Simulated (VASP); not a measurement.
# C (P2_1) in VASP: single point with LDA

Aim: the single point of C with LDA.

Everything below comes from runs of VASP 6.6.1. Logs are shortened: lines on timing, memory, paths and dates and some standing lists are left out, and cuts for length are marked.

### 1 The cell of the first run

It takes space group P2_1 (No. 4, monoclinic). Conventional cell: a = 2.490 Å, b = 8.214 Å, c = 2.490 Å, α = 90.00°, β = 120.00°, γ = 90.00°. Within 2.0 Å of C (site symmetry 1) lie 4 C at 1.52 to 1.54 Å. Within 2.0 Å of C (site symmetry 1) lie 4 C at 1.51 to 1.54 Å. Within 2.0 Å of C (site symmetry 1) lie 4 C at 1.52 to 1.56 Å. Within 2.0 Å of C (site symmetry 1) lie 4 C at 1.51 to 1.56 Å.

### 2 Single point, LDA (atoms displaced along several vibrational modes)

File INCAR:

```
PREC     = Accurate       # precision mode
ENCUT    = 520            # plane-wave cutoff, eV
EDIFF    = 1E-6           # SCF threshold, eV
ISMEAR   = 0              # smearing method
SIGMA    = 0.05           # smearing width, eV
LREAL    = F              # projectors in reciprocal space
LASPH    = T              # aspherical terms in the spheres
NELM     = 100            # most SCF steps
ALGO     = Normal         # electronic algorithm
ISIF     = 2              # what is computed and relaxed
LWAVE    = F              # write WAVECAR
LCHARG   = T              # write CHGCAR
GGA      = CA             # functional
LELF     = T              # ELF
LVHAR    = T            
NBANDS   = 26             # bands
```

File KPOINTS:

```
Automatic mesh
0
Gamma
  12 12 4
```

File POSCAR:

```
C
1.0
    2.4896249417      0.0000000000      0.0000000000
   -1.2448124708      2.1560784454      0.0000000000
    0.0000000000      0.0000000000      8.2142660865
C
8
Direct
   -0.0312751719     -0.0396553290      0.0929365318
    0.0312751719      0.0396553290      0.5929365318
    0.0312751719      0.0396553290      0.4070634682
   -0.0312751719     -0.0396553290      0.9070634682
    0.3074208706      0.6338109805      0.1555443640
    0.6925791294      0.3661890195      0.6555443640
    0.3592457960      0.6995223528      0.3444556360
    0.6407542040      0.3004776472      0.8444556360
```

Potentials or basis: VASP PAW LDA potentials, release 64 (C).

Run with:

```
$ cat potpaw_LDA.64/C/POTCAR > POTCAR
$ mpirun -np 1 vasp_std > vasp.out
```

OUTCAR:

```text
PREC = Accurate
   ENCUT = 520
   EDIFF = 1E-6
   ISMEAR = 0
   LREAL = F
   LASPH = T
   NELM = 100
   ISIF = 2
   GGA = CA

 ion  position               nearest neighbor table
   1  0.969  0.960  0.093-   5 1.52   5 1.52   4 1.53   5 1.54
   2  0.031  0.040  0.593-   6 1.52   6 1.52   3 1.53   6 1.54
   3  0.031  0.040  0.407-   7 1.51   2 1.53   7 1.53   7 1.54
   4  0.969  0.960  0.907-   8 1.51   1 1.53   8 1.53   8 1.54
   5  0.307  0.634  0.156-   1 1.52   1 1.52   1 1.54   7 1.56
   6  0.693  0.366  0.656-   2 1.52   2 1.52   2 1.54   8 1.56
   7  0.359  0.700  0.344-   3 1.51   3 1.53   3 1.54   5 1.56
   8  0.641  0.300  0.844-   4 1.51   4 1.53   4 1.54   6 1.56

  LATTYP: Found a hexagonal cell.
 ALAT       =     2.4896249417
 C/A-ratio  =     3.2993990175

  Lattice vectors:

 A1 = (   2.4896249417,   0.0000000000,   0.0000000000)
 A2 = (  -1.2448124708,   2.1560784454,   0.0000000000)
 A3 = (   0.0000000000,   0.0000000000,   8.2142660865)

Analysis of symmetry for initial positions (statically):
=====================================================================
 Subroutine PRICEL returns:
 Original cell was already a primitive cell.

 Routine SETGRP: Setting up the symmetry group for a
 hexagonal supercell.

 Subroutine GETGRP returns: Found  2 space group operations
 (whereof  1 operations were pure point group operations)
 out of a pool of 24 trial point group operations.

The static configuration has the point symmetry C_1 .
 The point group associated with its full space group is C_2 .

Analysis of symmetry for dynamics (positions and initial velocities):
=====================================================================
 Subroutine PRICEL returns:
 Original cell was already a primitive cell.

 Routine SETGRP: Setting up the symmetry group for a
 hexagonal supercell.

 Subroutine GETGRP returns: Found  2 space group operations
 (whereof  1 operations were pure point group operations)
 out of a pool of 24 trial point group operations.

The dynamic configuration has the point symmetry C_1 .
 The point group associated with its full space group is C_2 .

 Subroutine INISYM returns: Found  2 space group operations
 (whereof  1 operations are pure point group operations),
 and found     1 'primitive' translations

----------------------------------------------------------------------------------------

                                     Primitive cell

  volume of cell :      44.0928

  direct lattice vectors                    reciprocal lattice vectors
     2.489624942  0.000000000  0.000000000     0.401666927  0.231902508  0.000000000
    -1.244812471  2.156078445  0.000000000     0.000000000  0.463805017  0.000000000
     0.000000000  0.000000000  8.214266087     0.000000000  0.000000000  0.121739421

  length of vectors
     2.489624942  2.489624942  8.214266087     0.463805017  0.463805017  0.121739421

  position of ions in fractional coordinates (direct lattice)
     0.968724828  0.960344671  0.092936532
     0.031275172  0.039655329  0.592936532
     0.031275172  0.039655329  0.407063468
     0.968724828  0.960344671  0.907063468
     0.307420871  0.633810981  0.155544364
     0.692579129  0.366189019  0.655544364
     0.359245796  0.699522353  0.344455636
     0.640754204  0.300477647  0.844455636

  ion indices of the primitive-cell ions
   primitive index   ion index
                 1           1
                 2           2
                 3           3
                 4           4
                 5           5
                 6           6
                 7           7
                 8           8

----------------------------------------------------------------------------------------

 KPOINTS: Automatic mesh

Automatic generation of k-mesh.
 Grid dimensions read from file:
 generate k-points for:   12   12    4

 Generating k-lattice:

  Cartesian coordinates                     Fractional coordinates (reciprocal lattice)
     0.033472244  0.019325209  0.000000000     0.083333333 -0.000000000  0.000000000
     0.000000000  0.038650418  0.000000000     0.000000000  0.083333333  0.000000000
     0.000000000  0.000000000  0.030434855     0.000000000  0.000000000  0.250000000

  Length of vectors
     0.038650418  0.038650418  0.030434855

  Shift w.r.t. Gamma in fractional coordinates (k-lattice)
     0.000000000  0.000000000  0.000000000

 Subroutine IBZKPT returns following result:
 ===========================================

 Found    222 irreducible k-points:

 Following reciprocal coordinates:
            Coordinates               Weight
  0.000000  0.000000  0.000000      1.000000
  0.083333  0.000000  0.000000      2.000000
  0.000000  0.083333  0.000000      2.000000
 -0.083333  0.083333  0.000000      2.000000
  0.166667  0.000000  0.000000      2.000000
  0.000000  0.166667  0.000000      2.000000
[... 16 lines left out ...]
  0.166667  0.083333  0.000000      2.000000
 -0.083333  0.250000  0.000000      2.000000
 [... further k-points ...]
   k-points           NKPTS =    222   k-points in BZ     NKDIM =    222   number of bands    NBANDS=     26
   number of dos      NEDOS =    301   number of ions     NIONS =      8
   total plane-waves  NPLWV =  25600
   dimension x,y,z NGX =    20 NGY =   20 NGZ =   64
   dimension x,y,z NGXF=    40 NGYF=   40 NGZF=  128
   ions per type =               8
   NGX,Y,Z   is equivalent  to a cutoff of  13.36, 13.36, 12.95 a.u.
   NGXF,Y,Z  is equivalent  to a cutoff of  26.71, 26.71, 25.91 a.u.
 SYSTEM =  unknown system
   PREC   = accura    normal or accurate (medium, high low for compatibility)
   ISTART =      0    job   : 0-new  1-cont  2-samecut
   ICHARG =      2    charge: 1-file 2-atom 10-const
   ISPIN  =      1    spin polarized calculation?
   LNONCOLLINEAR =      F non collinear calculations
   LSORBIT =      F    spin-orbit coupling
   LASPH  =      T    aspherical Exc in radial PAW
   ENCUT  =  520.0 eV  38.22 Ry    6.18 a.u.   4.63  4.63 15.27*2*pi/ulx,y,z
   NELM   =    100;   NELMIN=  2; NELMDL= -5     # of ELM steps
   EDIFF  = 0.1E-05   stopping-criterion for ELM
   LREAL  =      F    real-space projection
   EDIFFG = 0.1E-04   stopping-criterion for IOM
   NSW    =      0    number of steps for IOM
   IBRION =     -1    ionic relax: 0-MD 1-quasi-New 2-CG
   NFREE  =      0    steps in history (QN), initial steepest desc. (CG)
   ISIF   =      2    stress and relaxation
   ISYM   =      2    0-nonsym 1-usesym 2-fastsym
   POTIM  = 0.5000    time-step for ionic-motion
   TEBEG  =    0.0;   TEEND  =   0.0 temperature during run
   PSTRESS=    0.0 pullay stress
   NELECT =      32.0000    total number of electrons
   NUPDOWN=      -1.0000    fix difference up-down
   EMIN   =  10.00;   EMAX   =-10.00  energy-range for DOS
   EFERMI =   0.00;   METHOD = LEGACY
   ISMEAR =     0;   SIGMA  =   0.05  broadening in eV -4-tet -1-fermi 0-gaus
   EFERMI_NEDOS =   21; number of points for ismear=-14 and -15
   IALGO  =     38    algorithm
   IMIX   =      4    mixing-type and parameters
     AMIX     =   0.40;   BMIX     =  1.00
     AMIX_MAG =   1.60;   BMIX_MAG =  1.00
  volume/ion in A,a.u.               =       5.51        37.19
  Fermi-wavevector in a.u.,A,eV,Ry     =   1.471191  2.780148 29.448492  2.164403
  Thomas-Fermi vector in A             =   2.586357
   LORBIT       =      0    0 simple, 1 ext, 2 COOP (PROOUT), +10 PAW based schemes
   GGA     = CA    functional components
   LHFCALC =     F    Hartree Fock is set to
   AEXX    =    0.0000 exact exchange contribution
   IVDW    =     0    specifies the selected vdW correction
   LEPSILON=     F    determine dielectric tensor
   LRPA    =     F    only Hartree local field effects (RPA)
 non-spin polarized calculation
 Gauss-broadening in eV      SIGMA  =   0.05
  energy-cutoff  :      520.00
  volume of cell :       44.09
 maximum number of plane-waves:      1204
   NGX =  9   NGY =  9   NGZ = 31

 number of electron      31.9999998 magnetization

 Free energy of the ion-electron system (eV)
  ---------------------------------------------------
  ext. energy  EPLUGINS =         0.00000000
  ---------------------------------------------------
  free energy    TOTEN  =       -80.72054398 eV

  energy without entropy =      -80.72054398  energy(sigma->0) =      -80.72054398

 E-fermi :  10.4834     XC(G=0): -13.6392

 val. band max:       10.2728257189   @ k =   0.0000   0.0000   0.0000
 cond. band min:      14.8480538528   @ k =   0.0000   0.4167   0.0000
 fundamental gap:      4.5752281339
 Fermi energy:        10.4833996876

 k-point     1 :       0.0000    0.0000    0.0000
  band No.  band energies     occupation
      1     -11.5686      2.00000
      2      -9.8989      2.00000
      3      -9.7838      2.00000
      4      -5.6789      2.00000
      5      -3.5304      2.00000
      6       3.3351      2.00000
[... 18 lines left out ...]
     25      18.7842      0.00000
     26      19.3652      0.00000

 k-point     2 :       0.0833    0.0000    0.0000
  band No.  band energies     occupation
      1     -11.3936      2.00000
      2      -9.7264      2.00000
      3      -9.6120      2.00000
      4      -5.5244      2.00000
      5      -3.3642      2.00000
      6       3.4253      2.00000
[... 18 lines left out ...]
     25      19.1746      0.00000
     26      19.6135      0.00000

 k-point     3 :       0.0000    0.0833    0.0000
  band No.  band energies     occupation
      1     -11.3936      2.00000
      2      -9.7264      2.00000
      3      -9.6120      2.00000
      4      -5.5245      2.00000
      5      -3.3642      2.00000
      6       3.4253      2.00000
[... 572 lines left out ...]
 k-point    23 :       0.1667    0.0833    0.0000
  band No.  band energies     occupation
      1     -10.3494      2.00000
      2      -8.6986      2.00000
      3      -8.5890      2.00000
      4      -4.6055      2.00000
      5      -2.4084      2.00000
      6       3.1288      2.00000
[... 18 lines left out ...]
     25      20.4905      0.00000
     26      21.3263      0.00000

 k-point    24 :      -0.0833    0.2500    0.0000
  band No.  band energies     occupation
      1     -10.3494      2.00000
      2      -8.6985      2.00000
      3      -8.5890      2.00000
      4      -4.6054      2.00000
      5      -2.4087      2.00000
      6       3.1340      2.00000
[... 18 lines left out ...]
     25      20.4151      0.00000
     26      21.3022      0.00000

 [... further k-points ...]

------------------------ aborting loop because EDIFF is reached ----------------------------------------

  FORCE on cell =-STRESS in cart. coord.  units (eV):
  Direction    XX          YY          ZZ          XY          YZ          ZX
  --------------------------------------------------------------------------------------
  -------------------------------------------------------------------------------------
  Total        0.5738361      0.3312286      0.5394571     -0.0899713      0.0000000      0.0000000
  in kB       20.8512073     12.0356946     19.6019938     -3.2692433      0.0000000      0.0000000
  external PRESSURE =      17.4962986 kB  Pullay stress =       0.0000000 kB

 VOLUME and BASIS-vectors are now :
 -----------------------------------------------------------------------------
  energy-cutoff  :      520.00
  volume of cell :       44.09
      direct lattice vectors                 reciprocal lattice vectors
     2.489624942  0.000000000  0.000000000     0.401666927  0.231902508  0.000000000
    -1.244812471  2.156078445  0.000000000     0.000000000  0.463805017  0.000000000
     0.000000000  0.000000000  8.214266087     0.000000000  0.000000000  0.121739421

 POSITION                                       TOTAL-FORCE (eV/Angst)
 -----------------------------------------------------------------------------------
      1.21631      2.07058      0.76341         0.211980      0.572254      0.003732
      0.02850      0.08550      4.87054        -0.211980     -0.572254      0.003732
      0.02850      0.08550      3.34373        -0.182637     -0.611580     -0.003015
      1.21631      2.07058      7.45086         0.182637      0.611580     -0.003015
     -0.02361      1.36655      1.27768         0.139130      0.504648      0.028074
      1.26843      0.78953      5.38482        -0.139130     -0.504648      0.028074
      0.02361      1.50823      2.82945        -0.179347     -0.450883     -0.028791
      1.22120      0.64785      6.93658         0.179347      0.450883     -0.028791
 -----------------------------------------------------------------------------------
    total drift:                                0.000000     -0.000000      0.000012

  FREE ENERGIE OF THE ION-ELECTRON SYSTEM (eV)
  ---------------------------------------------------
  free  energy   TOTEN  =       -80.7205439806 eV

  energy  without entropy=      -80.7205439806  energy(sigma->0) =      -80.72054398
```

Wall time 78 s (1 thread of Intel Xeon 6975P-C (Granite Rapids), shared host); peak memory 0.26 GiB.

Results:

```yaml
Free_energy: -80.7205 eV
Pressure: 1.7 GPa
Largest_force: 0.638 eV/Å
Band_gap_on_the_k_mesh: 4.58 eV (least direct gap 5.35 eV)
```

Forces in eV/Å, atoms in the order of the input:
```
C    0.212  0.572  0.004
C   -0.212 -0.572  0.004
C   -0.183 -0.612 -0.003
C    0.183  0.612 -0.003
C    0.139  0.505  0.028
C   -0.139 -0.505  0.028
C   -0.179 -0.451 -0.029
C    0.179  0.451 -0.029
```

Stress tensor (GPa, compression positive):
```
 2.09 -0.33  0.00
-0.33  1.20  0.00
 0.00  0.00  1.96
```

Caveat: the cell differs from its parent crystal (atoms displaced along several vibrational modes). A k mesh can miss the band edges.
